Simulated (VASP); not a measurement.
# TaN: single point with PBEsol

TaN:

```
Ta N
1.0
    -0.32812    2.18744    2.24585
     1.85933    0.00000    1.91773
     2.18744    2.18744   -0.32812
Ta N
1 1
Direct
  0.50000 0.50000 0.50000
  0.00000 0.00000 0.00000
```

This cell differs from its parent crystal: engineering shear strain xz -0.3000, normal strain along z +0.0267.

| Property | Result |
| --- | --- |
| Program | VASP 6.6.1 |
| Task | single point |
| Functional | PBEsol |
| Potentials or basis | VASP PAW PBE potentials, release 64 (Ta_pv, N) |
| Cutoff | 520 eV |
| k mesh | 18 × 18 × 18 |
| Occupations | gaussian, width 0.15 eV |
| Spin | no spin polarisation |
| Dipole correction | no |
| Further INCAR settings | ALGO = Normal; EDIFF = 1e-07; NBANDS = 15 |

| Quantity | Value |
| --- | --- |
| Pressure | 1.6 GPa |
| Band gap on the k mesh | zero (bands 8 and 9 overlap by 3.94 eV) |

Stress tensor (GPa, compression positive):
```
 13.97   0.00  27.03
  0.00 -10.56   0.00
 27.03   0.00   1.54
```

Levels at points of the mesh, in eV from the Fermi level:
```
           k point  band 4  band 5  band 6  band 7  band 8  band 9  band 10  band 11  band 12  band 13
(0.00, 0.00, 0.00)  -18.14   -3.57   -3.56   -3.27   -3.18   -1.56     0.99     1.22     1.72     3.63
(0.50, 0.00, 0.00)  -15.37   -9.90   -7.04   -4.11   -1.60    3.11     3.95     5.41     6.61     8.00
(0.00, 0.50, 0.00)  -14.56   -9.53   -8.19   -6.57    0.92    2.04     4.59     6.82     7.77     8.56
(0.50, 0.50, 0.00)  -16.41   -6.28   -4.92   -3.79   -3.62    1.13     3.20     3.33     4.26     9.77
(0.50, 0.00, 0.50)  -16.91   -5.95   -5.17   -4.94   -2.08    3.63     4.16     4.62     5.26     7.53
(0.00, 0.50, 0.50)  -16.38   -6.07   -4.99   -3.92   -3.71    0.61     3.62     3.69     4.47     9.84
```

Run time: 2.9 min on 1 thread of Intel(R) Xeon(R) Platinum 8488C (Sapphire Rapids) (shared host), peak memory 0.56 GiB.

Caveat: the cell differs from its parent crystal (engineering shear strain xz -0.3000, normal strain along z +0.0267); the stress differs along the axes, from -11 to 14 GPa; the PAW data sets were made with another functional, which shifts forces and pressure a little; spin-orbit coupling is left out, which moves the levels of the heavy elements.
